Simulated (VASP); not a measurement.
Here is a VASP 6.6.1 calculation.

INCAR

```
SYSTEM = Al2Cu
ALGO = Fast ; EDIFF = 1E-7
ENCUT = 520 ; GGA = PS
ISIF = 2 ; ISMEAR = 0
LASPH = .True. ; LCHARG = .False.
LREAL = .False. ; LWAVE = .False.
NBANDS = 26 ; NELM = 80
PREC = Accurate ; SIGMA = 0.15
```

File KPOINTS:

```
k-points
0
Gamma
  10 10 10
  0 0 0
```

The input POSCAR:

```
Al2Cu
1.0
   -2.9066000000      2.9066000000      2.4138103907
    2.9066000000     -2.9066000000      2.4138103907
    2.9066000000      2.9066000000     -2.4138103907
Al Cu
4 2
Direct
    0.1593210787      0.6593210787      0.8186421574
    0.6593210787      0.8406789213      0.5000000000
    0.8406789213      0.3406789213      0.1813578426
    0.3406789213      0.1593210787      0.5000000000
    0.7500000000      0.7500000000      0.0000000000
    0.2500000000      0.2500000000      0.0000000000
```

Potentials or basis: VASP PAW PBE potentials, release 64 (Al, Cu).

Launch:

```sh
$ cat potpaw_PBE.64/Al/POTCAR potpaw_PBE.64/Cu/POTCAR > POTCAR
$ mpirun -np 1 vasp_std > vasp.out
```

(1) Predict the pressure.

(2) What does it give for the largest force?

(3) Estimate the band gap on the k mesh.

Answers

(1) 8.0 GPa.

(2) 0.054 eV/Å.

(3) zero (bands 17 and 18 overlap by 4.29 eV).

Caveat: the cell stands under pressure; the PAW data sets were made with another functional, which shifts forces and pressure a little.

Timing: the PBEsol single point behind this (6 atoms in its input) took 3 min on one MPI rank of Intel Xeon Platinum 8559C (Emerald Rapids). The host was shared with other jobs, which can slow a run.
